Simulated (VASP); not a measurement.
# In4Sb (P1) in VASP: single point with PBE

Aim: the single point of In4Sb with PBE.

Program: VASP 6.6.1. These are calculated values, not measurements. Logs are shortened: lines on timing, memory, paths and dates and some standing lists are left out, and cuts for length are marked.

## (1) The cell of the first run

The typed cell holds 10 atoms: a = 6.521 Å, b = 6.561 Å, c = 9.382 Å, α = 88.06°, β = 87.95°, γ = 60.72°.

## (2) Single point, PBE

INCAR reads:

```
SYSTEM = In4Sb
PREC     = Accurate       ! precision mode
ENCUT    = 500            ! plane-wave cutoff, eV
EDIFF    = 1E-6           ! SCF threshold, eV
ISMEAR   = 0              ! smearing method
SIGMA    = 0.1            ! smearing width, eV
LREAL    = .FALSE.        ! projectors in reciprocal space
LASPH    = .TRUE.         ! aspherical terms in the spheres
NELM     = 120            ! most SCF steps
ALGO     = Normal         ! electronic algorithm
ISIF     = 2              ! what is computed and relaxed
LWAVE    = .FALSE.        ! write WAVECAR
LCHARG   = .TRUE.         ! write CHGCAR
GGA      = PE             ! functional
LELF     = .TRUE.         ! ELF
LVHAR    = .TRUE.       
NBANDS   = 68             ! bands
GGA_COMPAT= .FALSE.
```

KPOINTS reads:

```
regular mesh
0
G
  4 4 2
  0 0 0
```

POSCAR reads:

```
In4Sb
1.0
    6.5213833440      0.0000000000      0.0000000000
    3.2090552541      5.7229701483      0.0000000000
    0.3358008751      0.1756099245      9.3745172048
In Sb
8 2
Direct
    0.5180208824      0.4367211957      0.2472097015
    0.5284192001      0.4554483586      0.7571375902
    0.0227704371      0.4424482635      0.2570859746
    0.0326953957      0.4510436484      0.7277193921
    0.5137523455      0.9465496422      0.2844090988
    0.5354644341      0.9716435283      0.7189045294
    0.0429075257      0.8987461926      0.2447494071
    0.0640880313      0.9087070953      0.7626213873
    0.8828810788      0.2608750822      0.0016939499
    0.8590006692      0.2278169934      0.4984689690
```

Potentials or basis: VASP PAW PBE potentials, release 64 (In_d, Sb).

Launch:

```bash
$ cat potpaw_PBE.64/In_d/POTCAR potpaw_PBE.64/Sb/POTCAR > POTCAR
$ mpirun -np 1 vasp_std > vasp.out
```

OUTCAR:

```text
SYSTEM = In4Sb
   PREC = Accurate
   ENCUT = 500
   EDIFF = 1E-6
   ISMEAR = 0
   LREAL = .FALSE.
   LASPH = .TRUE.
   NELM = 120
   ISIF = 2
   GGA = PE

 ion  position               nearest neighbor table
   1  0.518  0.437  0.247-   9 3.07  10 3.09   7 3.10   3 3.21   5 3.24   3 3.31   5 3.36   7 3.52

   2  0.528  0.455  0.757-   8 3.03  10 3.08   9 3.09   6 3.18   4 3.27   4 3.28   6 3.42   8 3.58

   3  0.023  0.442  0.257-  10 3.06   7 3.06   9 3.07   1 3.21   5 3.27   1 3.31   5 3.36   7 3.51

   4  0.033  0.451  0.728-   8 3.14   9 3.15  10 3.17   6 3.25   2 3.27   2 3.28   6 3.37   8 3.47

   5  0.514  0.947  0.284-   1 3.24   7 3.27   3 3.27   7 3.32   3 3.36   1 3.36
   6  0.535  0.972  0.719-   2 3.18   4 3.25   8 3.30   8 3.31   4 3.37   2 3.42  10 3.80
   7  0.043  0.899  0.245-   9 3.05   3 3.06  10 3.06   1 3.10   5 3.27   5 3.32   3 3.51   1 3.52

   8  0.064  0.909  0.763-   2 3.03   9 3.04  10 3.08   4 3.14   6 3.30   6 3.31   4 3.47   2 3.58

   9  0.883  0.261  0.002-   8 3.04   7 3.05   1 3.07   3 3.07   2 3.09   4 3.15
  10  0.859  0.228  0.498-   3 3.06   7 3.06   8 3.08   2 3.08   1 3.09   4 3.17   6 3.80

  Warning from LATTYP: Got some problem with cell dimensions!
  Tried to take original basis but could not verify dimensions!
  LATTYP: Found a triclinic cell.
 ALAT       =     6.5213833440
 B/A-ratio  =     1.0139574711
 C/A-ratio  =     1.4386783757
 COS(alpha) =     0.0017291184
 COS(beta)  =     0.0357913746
 COS(gamma) =     0.5009263510

  Lattice vectors:

 A1 = (  -6.5213833440,   0.0000000000,   0.0000000000)
 A2 = (  -3.3123280899,   5.7229701483,   0.0000000000)
 A3 = (  -0.3358008751,  -0.1756099245,  -9.3745172048)

Analysis of symmetry for initial positions (statically):
=====================================================================
 Subroutine PRICEL returns:
 Original cell was already a primitive cell.

 Routine SETGRP: Setting up the symmetry group for a
 triclinic supercell.

 Subroutine GETGRP returns: Found  1 space group operations
 (whereof  1 operations were pure point group operations)
 out of a pool of  2 trial point group operations.

The static configuration has the point symmetry C_1 .

Analysis of symmetry for dynamics (positions and initial velocities):
=====================================================================
 Subroutine PRICEL returns:
 Original cell was already a primitive cell.

 Routine SETGRP: Setting up the symmetry group for a
 triclinic supercell.

 Subroutine GETGRP returns: Found  1 space group operations
 (whereof  1 operations were pure point group operations)
 out of a pool of  2 trial point group operations.

The dynamic configuration has the point symmetry C_1 .

 Subroutine INISYM returns: Found  1 space group operations
 (whereof  1 operations are pure point group operations),
 and found     1 'primitive' translations

----------------------------------------------------------------------------------------

                                     Primitive cell

  volume of cell :     349.8728

  direct lattice vectors                    reciprocal lattice vectors
     6.521383344  0.000000000  0.000000000     0.153341699 -0.085983671 -0.003882087
     3.209055254  5.722970148  0.000000000     0.000000000  0.174734443 -0.003273246
     0.335800875  0.175609924  9.374517205     0.000000000  0.000000000  0.106672160

  length of vectors
     6.521383344  6.561282111  9.382173197     0.175846350  0.174765098  0.106672160

  position of ions in fractional coordinates (direct lattice)
     0.518020882  0.436721196  0.247209701
     0.528419200  0.455448359  0.757137590
     0.022770437  0.442448263  0.257085975
     0.032695396  0.451043648  0.727719392
     0.513752346  0.946549642  0.284409099
     0.535464434  0.971643528  0.718904529
     0.042907526  0.898746193  0.244749407
     0.064088031  0.908707095  0.762621387
     0.882881079  0.260875082  0.001693950
     0.859000669  0.227816993  0.498468969

  ion indices of the primitive-cell ions
   primitive index   ion index
                 1           1
                 2           2
                 3           3
                 4           4
                 5           5
                 6           6
                 7           7
                 8           8
                 9           9
                10          10

----------------------------------------------------------------------------------------

 KPOINTS: regular mesh

Automatic generation of k-mesh.
 Grid dimensions read from file:
 generate k-points for:    4    4    2

 Generating k-lattice:

  Cartesian coordinates                     Fractional coordinates (reciprocal lattice)
     0.038335425 -0.021495918 -0.000970522     0.250000000  0.000000000  0.000000000
     0.000000000  0.043683611 -0.000818312     0.000000000  0.250000000  0.000000000
     0.000000000  0.000000000  0.053336080     0.000000000  0.000000000  0.500000000

  Length of vectors
     0.043961588  0.043691275  0.053336080

  Shift w.r.t. Gamma in fractional coordinates (k-lattice)
     0.000000000  0.000000000  0.000000000

 Subroutine IBZKPT returns following result:
 ===========================================

 Found     20 irreducible k-points:

 Following reciprocal coordinates:
            Coordinates               Weight
  0.000000  0.000000  0.000000      1.000000
  0.250000  0.000000  0.000000      2.000000
  0.500000  0.000000  0.000000      1.000000
  0.000000  0.250000  0.000000      2.000000
  0.250000  0.250000  0.000000      2.000000
  0.500000  0.250000  0.000000      2.000000
[... 12 lines left out ...]
  0.250000  0.500000  0.500000      2.000000
  0.500000  0.500000  0.500000      1.000000
   k-points           NKPTS =     20   k-points in BZ     NKDIM =     20   number of bands    NBANDS=     68
   number of dos      NEDOS =    301   number of ions     NIONS =     10
   total plane-waves  NPLWV = 161280
   dimension x,y,z NGX =    48 NGY =   48 NGZ =   70
   dimension x,y,z NGXF=    96 NGYF=   96 NGZF=  140
   ions per type =               8   2
   NGX,Y,Z   is equivalent  to a cutoff of  12.24, 12.16, 12.40 a.u.
   NGXF,Y,Z  is equivalent  to a cutoff of  24.47, 24.32, 24.81 a.u.
 SYSTEM =  In4Sb
   PREC   = accura    normal or accurate (medium, high low for compatibility)
   ISTART =      0    job   : 0-new  1-cont  2-samecut
   ICHARG =      2    charge: 1-file 2-atom 10-const
   ISPIN  =      1    spin polarized calculation?
   LNONCOLLINEAR =      F non collinear calculations
   LSORBIT =      F    spin-orbit coupling
   LASPH  =      T    aspherical Exc in radial PAW
   ENCUT  =  500.0 eV  36.75 Ry    6.06 a.u.  11.89 11.96 17.11*2*pi/ulx,y,z
   NELM   =    120;   NELMIN=  2; NELMDL= -5     # of ELM steps
   EDIFF  = 0.1E-05   stopping-criterion for ELM
   LREAL  =      F    real-space projection
   EDIFFG = 0.1E-04   stopping-criterion for IOM
   NSW    =      0    number of steps for IOM
   IBRION =     -1    ionic relax: 0-MD 1-quasi-New 2-CG
   NFREE  =      0    steps in history (QN), initial steepest desc. (CG)
   ISIF   =      2    stress and relaxation
   ISYM   =      2    0-nonsym 1-usesym 2-fastsym
   POTIM  = 0.5000    time-step for ionic-motion
   TEBEG  =    0.0;   TEEND  =   0.0 temperature during run
   PSTRESS=    0.0 pullay stress
   NELECT =     114.0000    total number of electrons
   NUPDOWN=      -1.0000    fix difference up-down
   EMIN   =  10.00;   EMAX   =-10.00  energy-range for DOS
   EFERMI =   0.00;   METHOD = LEGACY
   ISMEAR =     0;   SIGMA  =   0.10  broadening in eV -4-tet -1-fermi 0-gaus
   EFERMI_NEDOS =   21; number of points for ismear=-14 and -15
   IALGO  =     38    algorithm
   IMIX   =      4    mixing-type and parameters
     AMIX     =   0.40;   BMIX     =  1.00
     AMIX_MAG =   1.60;   BMIX_MAG =  1.00
  volume/ion in A,a.u.               =      34.99       236.11
  Fermi-wavevector in a.u.,A,eV,Ry     =   1.126522  2.128818 17.266503  1.269052
  Thomas-Fermi vector in A             =   2.263204
   LORBIT       =      0    0 simple, 1 ext, 2 COOP (PROOUT), +10 PAW based schemes
   GGA     = PE    functional components
   LHFCALC =     F    Hartree Fock is set to
   AEXX    =    0.0000 exact exchange contribution
   IVDW    =     0    specifies the selected vdW correction
   LEPSILON=     F    determine dielectric tensor
   LRPA    =     F    only Hartree local field effects (RPA)
 non-spin polarized calculation
 Gauss-broadening in eV      SIGMA  =   0.10
  energy-cutoff  :      500.00
  volume of cell :      349.87
 maximum number of plane-waves:      8902
   NGX = 23   NGY = 23   NGZ = 35

 number of electron     114.0000000 magnetization

 Free energy of the ion-electron system (eV)
  ---------------------------------------------------
  ext. energy  EPLUGINS =         0.00000000
  ---------------------------------------------------
  free energy    TOTEN  =       -27.49626487 eV

  energy without entropy =      -27.46949890  energy(sigma->0) =      -27.48288188

 E-fermi :   4.8550     XC(G=0):  -8.6615

 val. band max:        4.8525814021   @ k =   0.0000   0.0000   0.5000
 cond. band min:       4.8604985308   @ k =   0.0000   0.5000   0.5000
 fundamental gap:      0.0079171287
 Fermi energy:         4.8550192847

 k-point     1 :       0.0000    0.0000    0.0000
  band No.  band energies     occupation
      1     -10.0094      2.00000
      2      -9.9910      2.00000
      3      -9.9778      2.00000
      4      -9.9735      2.00000
      5      -9.9713      2.00000
      6      -9.9562      2.00000
[... 60 lines left out ...]
     67       8.0368      0.00000
     68       8.1787      0.00000
[... 1347 lines left out ...]
     67       7.8937      0.00000
     68       8.0810      0.00000

------------------------ aborting loop because EDIFF is reached ----------------------------------------

  FORCE on cell =-STRESS in cart. coord.  units (eV):
  Direction    XX          YY          ZZ          XY          YZ          ZX
  --------------------------------------------------------------------------------------
  -------------------------------------------------------------------------------------
  Total        0.1556911      0.2816460      0.1948685      0.2253126      0.2986490      0.3147652
  in kB        0.7129584      1.2897455      0.8923642      1.0317774      1.3676076      1.4414090
  external PRESSURE =       0.9650227 kB  Pullay stress =       0.0000000 kB

 VOLUME and BASIS-vectors are now :
 -----------------------------------------------------------------------------
  energy-cutoff  :      500.00
  volume of cell :      349.87
      direct lattice vectors                 reciprocal lattice vectors
     6.521383344  0.000000000  0.000000000     0.153341699 -0.085983671 -0.003882087
     3.209055254  5.722970148  0.000000000     0.000000000  0.174734443 -0.003273246
     0.335800875  0.175609924  9.374517205     0.000000000  0.000000000  0.106672160

 POSITION                                       TOTAL-FORCE (eV/Angst)
 -----------------------------------------------------------------------------------
      4.86269      2.54275      2.31747        -0.102377      0.028579      0.004060
      5.16183      2.73948      7.09780        -0.067019     -0.005559      0.044387
      1.65467      2.57727      2.41006         0.111029      0.002437     -0.043092
      1.90501      2.70910      6.82202         0.037760     -0.004733     -0.002832
      6.48341      5.46702      2.66620        -0.017525     -0.023660      0.213641
      6.85144      5.68693      6.73938         0.047439     -0.038653     -0.190846
      3.24613      5.18648      2.29441         0.031686      0.033798     -0.015730
      3.59012      5.33443      7.14921        -0.077233      0.044548     -0.005752
      6.59534      1.49328      0.01588         0.065963      0.026420      0.029741
      6.50034      1.39133      4.67291        -0.029723     -0.063177     -0.033577
 -----------------------------------------------------------------------------------
    total drift:                               -0.000520     -0.000359      0.000927

  FREE ENERGIE OF THE ION-ELECTRON SYSTEM (eV)
  ---------------------------------------------------
  free  energy   TOTEN  =       -27.4962648680 eV

  energy  without entropy=      -27.4694989008  energy(sigma->0) =      -27.48288188
```

Run time: 15 min. Hardware: 1 thread of Oxide Virtual Turin-like, shared host; peak memory 0.57 GiB.

What came out:

```
Free energy            : -27.4963 eV
Pressure               : 0.1 GPa
Largest force          : 0.216 eV/Å
Band gap on the k mesh : zero (bands 57 and 58 overlap by 2.17 eV)
```

Forces on the atoms (eV/Å):
```
In  -0.102  0.029  0.004
In  -0.067 -0.006  0.044
In   0.111  0.002 -0.043
In   0.038 -0.005 -0.003
In  -0.018 -0.024  0.214
In   0.047 -0.039 -0.191
In   0.032  0.034 -0.016
In  -0.077  0.045 -0.006
Sb   0.066  0.026  0.030
Sb  -0.030 -0.063 -0.034
```

Stress tensor (GPa, compression positive):
```
0.07 0.10 0.14
0.10 0.13 0.14
0.14 0.14 0.09
```

Caveat: spin-orbit coupling is left out, which moves the levels of the heavy elements.
